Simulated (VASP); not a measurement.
Crystal: WS2.

```
W S
1.0
     3.18422    0.00000    0.00000
    -1.59211    2.75762    0.00000
     0.00000    0.00000   12.97828
W S
2 4
Direct
  0.33333 0.66667 0.25000
  0.66667 0.33333 0.75000
  0.33333 0.66667 0.62980
  0.66667 0.33333 0.12980
  0.33333 0.66667 0.87020
  0.66667 0.33333 0.37020
```

| Quantity | Value |
| --- | --- |
| Program | VASP 6.6.1 |
| Task | relaxation of cell and atoms |
| Functional | LDA |
| Potentials or basis | VASP PAW LDA potentials, release 64 (W_sv, S) |
| Cutoff | 600 eV |
| k mesh | 12 × 12 × 2 |
| Occupations | gaussian, width 0.02 eV |
| Spin | no spin polarisation |

At the start: pressure -5.3 GPa; volume 18.99 Å³/atom.

Question: Where does the relaxation end?

Answer: Over 17 steps the energy falls by 19.9 meV/atom and the volume is 17.22 Å³/atom (-9.4 %); space group P6_3/mmc (No. 194, to 0.1 Å) before and after.

The path:
```tsv
step	energy change (eV)	largest force (eV/Å)	pressure (GPa)	volume (Å³)
1	0.0000	0.2825	-5.34	113.96
2	0.2121	1.7315	12.84	103.83
3	-0.0645	0.3125	-0.22	110.53
4	-0.0645	0.3250	-0.10	110.46
5	-0.0780	0.0650	-0.15	109.52
6	-0.0781	0.0824	-0.14	109.59
7	-0.0813	0.0813	-0.16	109.26
8	-0.0905	0.0791	-0.15	108.28
9	-0.1066	0.0798	-0.05	106.33
10	-0.1174	0.0919	0.63	102.42
11	-0.1185	0.0978	0.44	103.39
12	-0.1119	0.2613	-1.87	103.71
13	-0.1193	0.0077	-0.14	103.47
14	-0.1194	0.0070	0.01	103.24
15	-0.1194	0.0023	-0.04	103.31
16	-0.1194	0.0156	0.09	103.25
17	-0.1194	0.0038	0.01	103.29
```

Final structure:
```yaml
crystal:
  lattice:
    - [3.12954, 0.00000, 0.00000]
    - [-1.56477, 2.71026, 0.00000]
    - [0.00000, 0.00000, 12.17782]
  atoms:
    - { symbol: W, position: [0.33333, 0.66667, 0.25000] }
    - { symbol: W, position: [0.66667, 0.33333, 0.75000] }
    - { symbol: S, position: [0.33333, 0.66667, 0.62164] }
    - { symbol: S, position: [0.66667, 0.33333, 0.12164] }
    - { symbol: S, position: [0.33333, 0.66667, 0.87836] }
    - { symbol: S, position: [0.66667, 0.33333, 0.37836] }
```

The LDA cell relaxation behind this (6 atoms in its input) took 15 min on one MPI rank of Intel Xeon 6975P-C (Granite Rapids). The command was `mpirun -np 1 vasp_std > vasp.out`. The host was shared, so the time is rough.
